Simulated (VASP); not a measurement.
Set up this calculation in VASP 6.6.1, as the native input.

| Item | Value |
| --- | --- |
| Task | relaxation of cell and atoms |
| Functional | PBE |
| Potentials or basis | VASP PAW PBE potentials, release 64 (Er_3, O), 4f in core |
| Cutoff | 600 eV |
| k mesh | 6 × 6 × 4 |
| Occupations | gaussian, width 0.1 eV |
| Spin | no spin polarisation |
| Dipole correction | no |
| Mended | yes |
| Further INCAR settings | ALGO = Normal; EDIFF = 1e-07; IBRION = 2; EDIFFG = -0.04; NSW = 90; ISIF = 3 |

The structure of Er2O lies in POSCAR:

```
Er2O
1.0
    3.3765408600      0.0000000000      0.0000000000
   -1.6882704300      2.9241701600      0.0000000000
    0.0000000000      0.0000000000      5.5036423600
Er O
2 1
Direct
    0.3333333300      0.6666666700      0.2330000000
    0.6666666700      0.3333333300      0.7670000000
    0.0000000000      0.0000000000      0.0000000000
```

The cell was built from a structure type or drawn by symmetry, and may not be a known phase.

These files were run (other wordings do the same):

INCAR

```
ALGO     = Normal         # electronic algorithm
EDIFF    = 1E-7           # SCF threshold, eV
EDIFFG   = -0.04          # ionic threshold
ENCUT    = 600            # plane-wave cutoff, eV
GGA      = PE             # functional
GGA_COMPAT= False        
IBRION   = 2              # ionic algorithm
ISIF     = 3              # what is computed and relaxed
ISMEAR   = 0              # smearing method
LASPH    = True           # aspherical terms in the spheres
LCHARG   = False          # write CHGCAR
LMAXMIX  = 6              # l up to which the mixer works
LREAL    = False          # projectors in reciprocal space
LWAVE    = False          # write WAVECAR
NELM     = 200            # most SCF steps
NELMIN   = 4            
NSW      = 90             # ionic steps
PREC     = Accurate       # precision mode
SIGMA    = 0.1            # smearing width, eV
```

KPOINTS

```
k-points
0
Gamma
  6 6 4
```

Potentials or basis: VASP PAW PBE potentials, release 64 (Er_3, O), 4f in core.

The run is started by

```sh
$ cat potpaw_PBE.64/Er_3/POTCAR potpaw_PBE.64/O/POTCAR > POTCAR
$ mpirun -np 1 vasp_std > vasp.out
```

It gave:

| Property | Result |
| --- | --- |
| Relaxed volume | 19.74 Å³/atom |
| Relaxed cell | a = 3.474 Å, b = 3.474 Å, c = 5.665 Å, α = 90.00°, β = 90.00°, γ = 120.00° |
| Space group after relaxing (to 0.1 Å) | P-3m1 (No. 164) |
| Energy gained by relaxing | 55.2 meV/atom |
| Ionic steps | 6 |
| Pressure after relaxing | 0.1 GPa |
| Band gap on the k mesh | zero (bands 12 and 13 overlap by 0.75 eV) |

Caveat: spin-orbit coupling is left out, which moves the levels of the heavy elements; the 4f electrons are frozen in the core, so they carry no moment and show no levels; the run has no spin polarisation.

Wall time 70 s on 1 thread of Intel(R) Xeon(R) 6975P-C (Granite Rapids), with other jobs on the host, peak memory 0.2 GiB.
